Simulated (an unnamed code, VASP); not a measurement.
## Two plane-wave programs on Sc

```
Sc
1.0
     2.91822    0.00000    0.00000
     0.00000    2.91822    0.00000
     0.00000    0.00000    2.91822
Sc
1
Cartesian
  0.0000 0.0000 0.0000
```

Alike in both runs: functional PBEsol; k mesh 10 × 10 × 10; occupations fermi-dirac, width 0.1 eV; no spin polarisation.

The unnamed code relaxed the structure, and its values are those at the end. VASP's run is a single point on that final structure, the one shown.

```csv
,VASP,unnamed code
version,VASP 6.6.1,unnamed code
potentials or method,"VASP PAW PBE potentials, release 64 (Sc_sv)","plane waves (420 eV) with PAW, scalar-relativistic"
plane-wave cutoff (eV),500,420
valence electrons in the cell,11,11
```

|  | VASP | unnamed code | unnamed code less VASP |
| --- | --- | --- | --- |
| pressure (GPa) | 0.0 | 0.0 | 0.00 |

VASP's potentials were made for PBE, not for PBEsol, and the unnamed code warns of the same on its side. The functional is the same, so the differences come from potentials, cutoffs and numerics.

How long it took:

- unnamed code: 1.7 s of wall time on 2 threads of an Arm Neoverse V2.

Each time is that of a single run on a shared host, so it is rough. The unnamed code's time covers its whole relaxation, of 4 steps. The unnamed code was a development build. These times show the scale of the cost.
